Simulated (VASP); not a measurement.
**C: single point with PBE+D3(BJ)**

C:

```xyz
2
Lattice="0.0000 2.0858 3.6374 1.3197 0.0000 3.6374 1.3197 2.0858 0.0000" Properties=species:S:1:pos:R:3 pbc="T T T"
C     1.3197    0.6954    3.6374
C     1.3197    3.4762    3.6374
```

| Item | Value |
| --- | --- |
| Program | VASP 6.6.1 |
| Task | single point |
| Functional | PBE |
| Dispersion | D3(BJ) |
| Potentials or basis | VASP PAW PBE potentials, release 64 (C) |
| Cutoff | 520 eV |
| k mesh | 18 × 18 × 18 |
| Occupations | gaussian, width 0.03 eV |
| Spin | no spin polarisation |
| Dipole correction | no |
| Further INCAR settings | ALGO = Normal; EDIFF = 1e-06; NBANDS = 11 |

```yaml
Pressure: -14.3 GPa
Largest_force: 0.771 eV/Å
Dispersion_energy_per_atom: -0.139 eV
```

Forces in eV/Å, atoms in the order of the input:
```
C    0.000  0.771  0.000
C    0.000 -0.771  0.000
```

Stress tensor (GPa, compression positive):
```
-54.58   0.00   0.00
  0.00  13.17   0.00
  0.00   0.00  -1.38
```

It took 110 s on 1 thread of Oxide Virtual Turin-like Processor, with other jobs on the host, peak memory 0.24 GiB.

Caveat: the stress differs along the axes, from -55 to 13 GPa.
